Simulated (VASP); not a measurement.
# VCu3S4 (P-42m) in VASP: single point with LDA

Aim: the single point of VCu3S4 with LDA.

Program: VASP 6.6.1. These are calculated values, not measurements. Logs are shortened: lines on timing, memory, paths and dates and some standing lists are left out, and cuts for length are marked.

### Step 1. The cell of the first run

Symmetry: P-42m, No. 111, tetragonal system. Conventional cell: a = 5.220 Å, b = 5.220 Å, c = 5.391 Å, α = 90.00°, β = 90.00°, γ = 90.00°. V (site symmetry -42m) has 4 S at 2.19 Å and 6 Cu at 2.61 to 2.70 Å within 2.9 Å. Within 3.0 Å of Cu (site symmetry -42m) lie 4 S at 2.26 Å and 2 V at 2.70 Å. Within 3.0 Å of Cu (site symmetry 222) lie 4 S at 2.25 Å and 2 V at 2.61 Å. S (site symmetry m) has 1 V at 2.19 Å and 3 Cu at 2.25 to 2.26 Å within 2.9 Å.

### Step 2. Single point, LDA, collinear spin, ferromagnetic start

File INCAR:

```
PREC = Accurate ; ENCUT = 520
EDIFF = 1E-6 ; ISMEAR = -1
SIGMA = 0.1 ; LREAL = False
LASPH = True ; NELM = 150
ALGO = Normal ; ISIF = 2
LWAVE = False ; LCHARG = True
ISPIN = 2 ; MAGMOM = 1 0 0 0 0 0 0 0
LORBIT = 11 ; LMAXMIX = 4
LELF = True ; LVHAR = True
NBANDS = 49
```

File KPOINTS:

```
Automatic mesh
0
Gamma
  4 4 4
```

File POSCAR:

```
VCu3S4
1.0
    5.3912000000      0.0000000000      0.0000000000
    0.0000000000      5.2197971241      0.0000000000
    0.0000000000      0.0000000000      5.2197971241
V Cu S
1 3 4
Direct
    0.0000000000      0.0000000000      0.0000000000
    0.5000000000      0.0000000000      0.0000000000
    0.0000000000      0.5000000000      0.0000000000
    0.0000000000      0.0000000000      0.5000000000
    0.2383182021      0.2398907799      0.2398907799
    0.2383182021      0.7601092201      0.7601092201
    0.7616817979      0.7601092201      0.2398907799
    0.7616817979      0.2398907799      0.7601092201
```

Potentials or basis: VASP PAW LDA potentials, release 64 (V_sv, Cu, S).

Command:

```bash
> cat potpaw_LDA.64/V_sv/POTCAR potpaw_LDA.64/Cu/POTCAR potpaw_LDA.64/S/POTCAR > POTCAR
> mpirun -np 1 vasp_std > vasp.out
```

OUTCAR:

```text
PREC = Accurate
   ENCUT = 520
   EDIFF = 1E-6
   ISMEAR = -1
   LREAL = False
   LASPH = True
   NELM = 150
   ISIF = 2
   ISPIN = 2
   LORBIT = 11

 ion  position               nearest neighbor table
   1  0.000  0.000  0.000-   5 2.19   6 2.19   7 2.19   8 2.19   3 2.61   4 2.61   4 2.61   3 2.61
                             2 2.70   2 2.70
   2  0.500  0.000  0.000-   5 2.26   6 2.26   7 2.26   8 2.26   1 2.70   1 2.70
   3  0.000  0.500  0.000-   5 2.25   6 2.25   7 2.25   8 2.25   1 2.61   1 2.61
   4  0.000  0.000  0.500-   5 2.25   6 2.25   7 2.25   8 2.25   1 2.61   1 2.61
   5  0.238  0.240  0.240-   1 2.19   3 2.25   4 2.25   2 2.26
   6  0.238  0.760  0.760-   1 2.19   3 2.25   4 2.25   2 2.26
   7  0.762  0.760  0.240-   1 2.19   3 2.25   4 2.25   2 2.26
   8  0.762  0.240  0.760-   1 2.19   3 2.25   4 2.25   2 2.26

  LATTYP: Found a simple tetragonal cell.
 ALAT       =     5.2197971241
 C/A-ratio  =     1.0328370762

  Lattice vectors:

 A1 = (   0.0000000000,   5.2197971241,   0.0000000000)
 A2 = (   0.0000000000,   0.0000000000,   5.2197971241)
 A3 = (   5.3912000000,   0.0000000000,   0.0000000000)

Analysis of symmetry for initial positions (statically):
=====================================================================
 Subroutine PRICEL returns:
 Original cell was already a primitive cell.

 Routine SETGRP: Setting up the symmetry group for a
 simple tetragonal supercell.

 Subroutine GETGRP returns: Found  8 space group operations
 (whereof  8 operations were pure point group operations)
 out of a pool of 16 trial point group operations.

The static configuration has the point symmetry D_2d.

Analysis of symmetry for dynamics (positions and initial velocities):
=====================================================================
 Subroutine PRICEL returns:
 Original cell was already a primitive cell.

 Routine SETGRP: Setting up the symmetry group for a
 simple tetragonal supercell.

 Subroutine GETGRP returns: Found  8 space group operations
 (whereof  8 operations were pure point group operations)
 out of a pool of 16 trial point group operations.

The dynamic configuration has the point symmetry D_2d.

Analysis of structural, dynamic, and magnetic symmetry:
=====================================================================
 Subroutine PRICEL returns:
 Original cell was already a primitive cell.

 Routine SETGRP: Setting up the symmetry group for a
 simple tetragonal supercell.

 Subroutine GETGRP returns: Found  8 space group operations
 (whereof  8 operations were pure point group operations)
 out of a pool of 16 trial point group operations.

The overall configuration has the point symmetry D_2d.

 Subroutine INISYM returns: Found  8 space group operations
 (whereof  8 operations are pure point group operations),
 and found     1 'primitive' translations

----------------------------------------------------------------------------------------

                                     Primitive cell

  volume of cell :     146.8902

  direct lattice vectors                    reciprocal lattice vectors
     5.391200000  0.000000000  0.000000000     0.185487461  0.000000000  0.000000000
     0.000000000  5.219797124  0.000000000     0.000000000  0.191578327  0.000000000
     0.000000000  0.000000000  5.219797124     0.000000000  0.000000000  0.191578327

  length of vectors
     5.391200000  5.219797124  5.219797124     0.185487461  0.191578327  0.191578327

  position of ions in fractional coordinates (direct lattice)
     0.000000000  0.000000000  0.000000000
     0.500000000  0.000000000  0.000000000
     0.000000000  0.500000000  0.000000000
     0.000000000  0.000000000  0.500000000
     0.238318202  0.239890780  0.239890780
     0.238318202  0.760109220  0.760109220
     0.761681798  0.760109220  0.239890780
     0.761681798  0.239890780  0.760109220

  ion indices of the primitive-cell ions
   primitive index   ion index
                 1           1
                 2           2
                 3           3
                 4           4
                 5           5
                 6           6
                 7           7
                 8           8

----------------------------------------------------------------------------------------

 KPOINTS: Automatic mesh

Automatic generation of k-mesh.
 Grid dimensions read from file:
 generate k-points for:    4    4    4

 Generating k-lattice:

  Cartesian coordinates                     Fractional coordinates (reciprocal lattice)
     0.046371865  0.000000000  0.000000000     0.250000000  0.000000000  0.000000000
     0.000000000  0.047894582  0.000000000     0.000000000  0.250000000  0.000000000
     0.000000000  0.000000000  0.047894582     0.000000000  0.000000000  0.250000000

  Length of vectors
     0.046371865  0.047894582  0.047894582

  Shift w.r.t. Gamma in fractional coordinates (k-lattice)
     0.000000000  0.000000000  0.000000000

 Subroutine IBZKPT returns following result:
 ===========================================

 Found     18 irreducible k-points:

 Following reciprocal coordinates:
            Coordinates               Weight
  0.000000  0.000000  0.000000      1.000000
  0.250000  0.000000  0.000000      2.000000
  0.500000  0.000000  0.000000      1.000000
  0.000000  0.250000  0.000000      4.000000
  0.250000  0.250000  0.000000      8.000000
  0.500000  0.250000  0.000000      4.000000
[... 10 lines left out ...]
  0.250000  0.500000  0.500000      2.000000
  0.500000  0.500000  0.500000      1.000000
   k-points           NKPTS =     18   k-points in BZ     NKDIM =     18   number of bands    NBANDS=     49
   number of dos      NEDOS =    301   number of ions     NIONS =      8
   total plane-waves  NPLWV =  64000
   dimension x,y,z NGX =    40 NGY =   40 NGZ =   40
   dimension x,y,z NGXF=    80 NGYF=   80 NGZF=   80
   ions per type =               1   3   4
   NGX,Y,Z   is equivalent  to a cutoff of  12.33, 12.74, 12.74 a.u.
   NGXF,Y,Z  is equivalent  to a cutoff of  24.67, 25.48, 25.48 a.u.
 SYSTEM =  unknown system
   PREC   = accura    normal or accurate (medium, high low for compatibility)
   ISTART =      0    job   : 0-new  1-cont  2-samecut
   ICHARG =      2    charge: 1-file 2-atom 10-const
   ISPIN  =      2    spin polarized calculation?
   LNONCOLLINEAR =      F non collinear calculations
   LSORBIT =      F    spin-orbit coupling
   LASPH  =      T    aspherical Exc in radial PAW
   ENCUT  =  520.0 eV  38.22 Ry    6.18 a.u.  10.02  9.71  9.71*2*pi/ulx,y,z
   NELM   =    150;   NELMIN=  2; NELMDL= -5     # of ELM steps
   EDIFF  = 0.1E-05   stopping-criterion for ELM
   LREAL  =      F    real-space projection
   EDIFFG = 0.1E-04   stopping-criterion for IOM
   NSW    =      0    number of steps for IOM
   IBRION =     -1    ionic relax: 0-MD 1-quasi-New 2-CG
   NFREE  =      0    steps in history (QN), initial steepest desc. (CG)
   ISIF   =      2    stress and relaxation
   ISYM   =      2    0-nonsym 1-usesym 2-fastsym
   POTIM  = 0.5000    time-step for ionic-motion
   TEBEG  =    0.0;   TEEND  =   0.0 temperature during run
   PSTRESS=    0.0 pullay stress
   NELECT =      70.0000    total number of electrons
   NUPDOWN=      -1.0000    fix difference up-down
   EMIN   =  10.00;   EMAX   =-10.00  energy-range for DOS
   EFERMI =   0.00;   METHOD = LEGACY
   ISMEAR =    -1;   SIGMA  =   0.10  broadening in eV -4-tet -1-fermi 0-gaus
   EFERMI_NEDOS =   21; number of points for ismear=-14 and -15
   IALGO  =     38    algorithm
   IMIX   =      4    mixing-type and parameters
     AMIX     =   0.40;   BMIX     =  1.00
     AMIX_MAG =   1.60;   BMIX_MAG =  1.00
  volume/ion in A,a.u.               =      18.36       123.91
  Fermi-wavevector in a.u.,A,eV,Ry     =   1.278723  2.416437 22.247342  1.635134
  Thomas-Fermi vector in A             =   2.411250
   LORBIT       =     11    0 simple, 1 ext, 2 COOP (PROOUT), +10 PAW based schemes
   GGA     = CA    functional components
   LHFCALC =     F    Hartree Fock is set to
   AEXX    =    0.0000 exact exchange contribution
   IVDW    =     0    specifies the selected vdW correction
   LEPSILON=     F    determine dielectric tensor
   LRPA    =     F    only Hartree local field effects (RPA)
 spin polarized calculation
  energy-cutoff  :      520.00
  volume of cell :      146.89
 maximum number of plane-waves:      4020
   NGX = 21   NGY = 19   NGZ = 19

 number of electron      70.0000036 magnetization       0.0000003

 number of electron      70.0000036 magnetization      -0.0000112

 Free energy of the ion-electron system (eV)
  ---------------------------------------------------
  ext. energy  EPLUGINS =         0.00000000
  ---------------------------------------------------
  free energy    TOTEN  =       -47.79813616 eV

  energy without entropy =      -47.79577527  energy(sigma->0) =      -47.79695572

 E-fermi :   4.8578     XC(G=0): -10.2310

 val. band max:        4.4159393032   @ k =   0.5000   0.5000   0.5000
 cond. band min:       5.3696066984   @ k =   0.0000   0.5000   0.0000
 fundamental gap:      0.9536673952
 Fermi energy:         4.8578161836

 spin component 1

 k-point     1 :       0.0000    0.0000    0.0000
  band No.  band energies     occupation
      1     -59.3456      1.00000
      2     -33.6937      1.00000
      3     -33.6835      1.00000
      4     -33.6835      1.00000
      5      -9.6843      1.00000
      6      -8.3351      1.00000
[... 39 lines left out ...]
     46       9.8604      0.00000
     47      10.7756      0.00000

 k-point     2 :       0.2500    0.0000    0.0000
  band No.  band energies     occupation
      1     -59.3456      1.00000
      2     -33.6942      1.00000
      3     -33.6835      1.00000
      4     -33.6835      1.00000
      5      -9.5428      1.00000
      6      -8.5281      1.00000
[... 792 lines left out ...]
 k-point    18 :       0.5000    0.5000    0.5000
  band No.  band energies     occupation
      1     -59.3454      1.00000
      2     -33.6947      1.00000
      3     -33.6852      1.00000
      4     -33.6852      1.00000
      5      -8.6759      1.00000
      6      -8.6333      1.00000
[... 39 lines left out ...]
     46      11.4090      0.00000
     47      11.6385      0.00000
 Fermi energy:         4.8578161836

 spin component 2

 k-point     1 :       0.0000    0.0000    0.0000
  band No.  band energies     occupation
      1     -59.3456      1.00000
      2     -33.6937      1.00000
      3     -33.6835      1.00000
      4     -33.6835      1.00000
      5      -9.6843      1.00000
      6      -8.3351      1.00000
[... 39 lines left out ...]
     46       9.8604      0.00000
     47      10.7756      0.00000

 k-point     2 :       0.2500    0.0000    0.0000
  band No.  band energies     occupation
      1     -59.3456      1.00000
      2     -33.6942      1.00000
      3     -33.6835      1.00000
      4     -33.6835      1.00000
      5      -9.5429      1.00000
      6      -8.5281      1.00000
[... 792 lines left out ...]
 k-point    18 :       0.5000    0.5000    0.5000
  band No.  band energies     occupation
      1     -59.3454      1.00000
      2     -33.6947      1.00000
      3     -33.6852      1.00000
      4     -33.6852      1.00000
      5      -8.6759      1.00000
      6      -8.6333      1.00000
[... 39 lines left out ...]
     46      11.4090      0.00000
     47      11.6385      0.00000
 [bands above 47 left out]

------------------------ aborting loop because EDIFF is reached ----------------------------------------

  FORCE on cell =-STRESS in cart. coord.  units (eV):
  Direction    XX          YY          ZZ          XY          YZ          ZX
  --------------------------------------------------------------------------------------
  -------------------------------------------------------------------------------------
  Total       -2.5414237      0.0954810      0.0954810      0.0000000      0.0000000      0.0000000
  in kB      -27.7201112      1.0414410      1.0414410      0.0000000      0.0000000      0.0000000
  external PRESSURE =      -8.5457431 kB  Pullay stress =       0.0000000 kB

 VOLUME and BASIS-vectors are now :
 -----------------------------------------------------------------------------
  energy-cutoff  :      520.00
  volume of cell :      146.89
      direct lattice vectors                 reciprocal lattice vectors
     5.391200000  0.000000000  0.000000000     0.185487461  0.000000000  0.000000000
     0.000000000  5.219797124  0.000000000     0.000000000  0.191578327  0.000000000
     0.000000000  0.000000000  5.219797124     0.000000000  0.000000000  0.191578327

 POSITION                                       TOTAL-FORCE (eV/Angst)
 -----------------------------------------------------------------------------------
      0.00000      0.00000      0.00000         0.000000      0.000000      0.000000
      2.69560      0.00000      0.00000         0.000000      0.000000     -0.000000
      0.00000      2.60990      0.00000         0.000000     -0.000000      0.000000
      0.00000      0.00000      2.60990        -0.000000     -0.000000      0.000000
      1.28482      1.25218      1.25218         0.001434      0.006793      0.006793
      1.28482      3.96762      3.96762         0.001434     -0.006793     -0.006793
      4.10638      3.96762      1.25218        -0.001434     -0.006793      0.006793
      4.10638      1.25218      3.96762        -0.001434      0.006793     -0.006793
 -----------------------------------------------------------------------------------
    total drift:                               -0.000000      0.000000      0.000000

  FREE ENERGIE OF THE ION-ELECTRON SYSTEM (eV)
  ---------------------------------------------------
  free  energy   TOTEN  =       -47.7981361619 eV

  energy  without entropy=      -47.7957752748  energy(sigma->0) =      -47.79695572

 total charge

# of ion       s       p       d       tot
------------------------------------------
    1        2.311   6.286   3.279  11.877
    2        0.419   0.462   9.208  10.089
    3        0.436   0.493   9.205  10.134
    4        0.436   0.493   9.205  10.134
    5        1.339   2.368   0.000   3.707
    6        1.339   2.368   0.000   3.707
    7        1.339   2.368   0.000   3.707
    8        1.339   2.368   0.000   3.707
--------------------------------------------------
tot          8.957  17.206  30.897  57.061

 magnetization (x)

# of ion       s       p       d       tot
------------------------------------------
    1       -0.000  -0.000  -0.000  -0.000
    2        0.000   0.000   0.000   0.000
    3        0.000   0.000   0.000   0.000
    4        0.000   0.000   0.000   0.000
    5       -0.000  -0.000   0.000  -0.000
    6       -0.000  -0.000   0.000  -0.000
    7       -0.000  -0.000   0.000  -0.000
    8       -0.000  -0.000   0.000  -0.000
--------------------------------------------------
tot          0.000  -0.000   0.000   0.000
```

Run time: 7.4 min. Hardware: 1 thread of AMD EPYC 7R43 (Zen 3), shared host; peak memory 0.3 GiB.

Results:

* Free energy: -47.7981 eV
* Pressure: -0.9 GPa
* Largest force: 0.010 eV/Å
* Band gap on the k mesh: 0.95 eV (least direct gap 1.36 eV)
* Net moment: 0.00 μB per cell
* Valence electrons inside the program's atomic spheres: V 11.88; Cu 10.09, 10.13 (each value once); S 3.71

Forces in eV/Å, atoms in the order of the input:
```
V    0.000  0.000  0.000
Cu   0.000  0.000  0.000
Cu   0.000  0.000  0.000
Cu   0.000  0.000  0.000
S    0.001  0.007  0.007
S    0.001 -0.007 -0.007
S   -0.001 -0.007  0.007
S   -0.001  0.007 -0.007
```

Levels at points of the mesh, in eV from the valence-band top:
Spin up:
| k point | band 31 | band 32 | band 33 | band 34 | band 35 | band 36 | band 37 | band 38 | band 39 | band 40 |
| --- | --- | --- | --- | --- | --- | --- | --- | --- | --- | --- |
| (0.00, 0.00, 0.00) | -1.69 | -1.67 | -0.68 | -0.68 | -0.68 | 1.11 | 1.20 | 1.77 | 1.84 | 1.84 |
| (0.50, 0.00, 0.00) | -1.68 | -1.49 | -1.44 | -0.62 | -0.62 | 1.07 | 1.40 | 1.41 | 1.83 | 1.83 |
| (0.00, 0.50, 0.00) | -1.65 | -1.46 | -1.45 | -0.73 | -0.61 | 0.95 | 1.35 | 1.61 | 1.81 | 1.84 |
| (0.50, 0.50, 0.00) | -1.88 | -1.85 | -1.10 | -1.01 | -0.25 | 1.36 | 1.37 | 1.66 | 1.98 | 2.05 |
| (0.00, 0.50, 0.50) | -1.87 | -1.86 | -1.04 | -1.04 | -0.18 | 1.18 | 1.37 | 1.69 | 2.10 | 2.10 |
| (0.50, 0.50, 0.50) | -2.07 | -2.06 | -0.06 | -0.06 | 0.00 | 1.59 | 1.61 | 2.19 | 2.22 | 2.22 |
Spin down:
```
           k point  band 33  band 34  band 35  band 36  band 37  band 38
(0.00, 0.00, 0.00)    -0.68    -0.68    -0.68     1.11     1.20     1.77
(0.50, 0.00, 0.00)    -1.44    -0.62    -0.62     1.07     1.40     1.41
(0.00, 0.50, 0.00)    -1.45    -0.73    -0.61     0.95     1.35     1.61
(0.50, 0.50, 0.00)    -1.10    -1.01    -0.25     1.36     1.37     1.66
(0.00, 0.50, 0.50)    -1.04    -1.04    -0.18     1.18     1.37     1.69
(0.50, 0.50, 0.50)    -0.06    -0.06     0.00     1.59     1.61     2.19
```

Caveat: the moments typed at the start vanished in this run. A k mesh can miss the band edges.
